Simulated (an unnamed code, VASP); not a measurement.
**Cs4I: VASP beside the unnamed code**

INCAR

```
PREC = Accurate
ENCUT = 520
EDIFF = 1E-6
ISMEAR = 0
SIGMA = 0.1
LREAL = F
LASPH = T
NELM = 100
ALGO = Fast
ISIF = 2
LWAVE = F
LCHARG = T
GGA = PE
LELF = T
LVHAR = T
NBANDS = 30
```

File KPOINTS:

```
Automatic mesh
0
Gamma
  6 6 6
```

The input POSCAR:

```
Cs4I
1.0
    7.5071792155      0.0000000000      0.0000000000
    0.0000000000      7.5071792155      0.0000000000
    0.0000000000      0.0000000000      7.5071792155
Cs I
4 1
Direct
    0.5000000000      0.5000000000      0.5000000000
    0.5000000000      0.0000000000      0.0000000000
    0.0000000000      0.5000000000      0.0000000000
    0.0000000000      0.0000000000      0.5000000000
    0.0000000000      0.0000000000      0.0000000000
```

Input for the unnamed code:

```yaml
crystal:
  lattice:
    - [7.5071792155, 0.0, 0.0]
    - [0.0, 7.5071792155, 0.0]
    - [0.0, 0.0, 7.5071792155]
  atoms:
    - { symbol: Cs, position: [0.5, 0.5, 0.5] }
    - { symbol: Cs, position: [0.5, 0.0, 0.0] }
    - { symbol: Cs, position: [0.0, 0.5, 0.0] }
    - { symbol: Cs, position: [0.0, 0.0, 0.5] }
    - { symbol: I, position: [0.0, 0.0, 0.0] }
basis:
  ecutwfc: 420
kpoints:
  mp_grid: { grid: [6, 6, 6] }
hamiltonian:
  xc: pbe
scf:
  occupations: { method: gaussian, width: 0.1 }
output:
  forces: true
  stress: true
  eigenvalues: true
```

Alike in both runs: task single point; functional PBE; k mesh 6 × 6 × 6; occupations gaussian, width 0.1 eV; no spin polarisation.

|  | VASP | unnamed code |
| --- | --- | --- |
| version | VASP 6.6.1 | unnamed code |
| potentials or method | VASP PAW PBE potentials, release 64 (Cs_sv, I) | scalar-relativistic, plane waves, PAW |
| plane-wave cutoff (eV) | 520 | 420 |
| valence electrons in the cell | 43 | 53 |

```tsv
	VASP	unnamed code	unnamed code less VASP
gap on the k mesh at the Fermi level (eV)	none	none	-
pressure (GPa)	0.6	0.6	0.00
```

A gap of «none» marks a metal or a gap that the smearing closes. VASP's potentials hold 43 valence electrons a cell and the unnamed code's 53, so a difference there can come from the potentials and not from the codes.

Spin-orbit coupling is off throughout.

Run times:

|  | VASP | unnamed code |
| --- | --- | --- |
| wall time | not given | 19 s |
| run on | 1 core | 1 thread |
| processor | virtual AMD Turin | Intel Xeon Platinum 8259CL (Skylake/Cascade Lake) |
| launch command | `mpirun -np 1 vasp_std > vasp.out` | `dft run input.yaml --threads 1 --pin off --max-ram 2048MiB --backend cpu --events-out ev --progress --plain --runs-dir out` |

Each run was timed once on a host shared with other jobs, which can slow it. A time includes anything else that the run computed. The unnamed code was a development build. These times show the scale of the cost.
